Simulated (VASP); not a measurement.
Set up this calculation in VASP 6.6.1, as the native input.

* Task: single point
* Functional: PBEsol
* Potentials or basis: VASP PAW PBE potentials, release 64 (Te, Pt)
* Cutoff: 500 eV
* k mesh: 14 × 14 × 14
* Occupations: fermi-dirac, width 0.05 eV
* Spin: no spin polarisation
* Dipole correction: no
* Further INCAR settings: ALGO = Normal; EDIFF = 1e-06; NBANDS = 24

The structure of TePt lies in POSCAR:

```
TePt
1.0
    2.0065763287      1.1584973834      6.9912911500
   -2.0065763287      1.1584973834      6.9912911500
    0.0000000000     -2.3169947670      6.9912911500
Te Pt
2 2
Direct
    0.9046298600      0.9046298600      0.9046298600
    0.0953701400      0.0953701400      0.0953701400
    0.6305913400      0.6305913400      0.6305913400
    0.3694086600      0.3694086600      0.3694086600
```

One way to write it, as run:

INCAR

```
SYSTEM = TePt
  PREC = Accurate
  ENCUT = 500
  EDIFF = 1E-6
  ISMEAR = -1
  SIGMA = 0.05
  LREAL = .False.
  LASPH = .True.
  NELM = 120
  ALGO = Normal
  ISIF = 2
  LWAVE = .False.
  LCHARG = .False.
  GGA = PS
  NBANDS = 24
  GGA_COMPAT = .False.
```

KPOINTS

```
Automatic mesh
0
Gamma
  14 14 14
  0 0 0
```

Potentials or basis: VASP PAW PBE potentials, release 64 (Te, Pt).

Run with:

```bash
$ cat potpaw_PBE.64/Te/POTCAR potpaw_PBE.64/Pt/POTCAR > POTCAR
$ mpirun -np 1 vasp_std > vasp.out
```

Results of the run:

* Pressure: -5.8 GPa
* Largest force: 0.386 eV/Å
* Band gap on the k mesh: zero (bands 16 and 17 overlap by 2.43 eV)

Caveat: the cell stands under tension; the PAW data sets were made with another functional, which shifts forces and pressure a little; spin-orbit coupling is left out, which moves the levels of the heavy elements.

Run time: 31 min on 1 thread of Oxide Virtual Turin-like Processor, on a shared host, peak memory 0.77 GiB.
